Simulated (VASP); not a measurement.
A run of VASP 6.6.1:

File INCAR:

```
PREC = Accurate ; ENCUT = 600
EDIFF = 1E-6 ; ISMEAR = -1
SIGMA = 0.02 ; LREAL = F
LASPH = T ; NELM = 120
ALGO = Normal ; ISIF = 2
LWAVE = F ; LCHARG = F
GGA = PE ; NBANDS = 11
GGA_COMPAT = F
```

KPOINTS

```
Automatic mesh
0
Gamma
  14 14 14
```

Contents of POSCAR:

```
C
1.0
    0.0000000000      1.7858175697      1.7858175697
    1.7858175697      0.0000000000      1.7858175697
    1.7858175697      1.7858175697      0.0000000000
C
2
Direct
   -0.1250000000     -0.1250000000     -0.1250000000
    0.1250000000      0.1250000000      0.1250000000
```

Potentials or basis: VASP PAW PBE potentials, release 64 (C).

The run is started by

```bash
$ cat potpaw_PBE.64/C/POTCAR > POTCAR
$ mpirun -np 1 vasp_std > vasp.out
```

Hardware: 1 thread of Intel Xeon 8481C, with other jobs on the host.

Question: Estimate the wall time of this run.

Answer: Run time: 19 s on 1 thread of Intel Xeon 8481C, on a shared host, peak memory 0.12 GiB. Counts: scf iterations 11, k points 104.
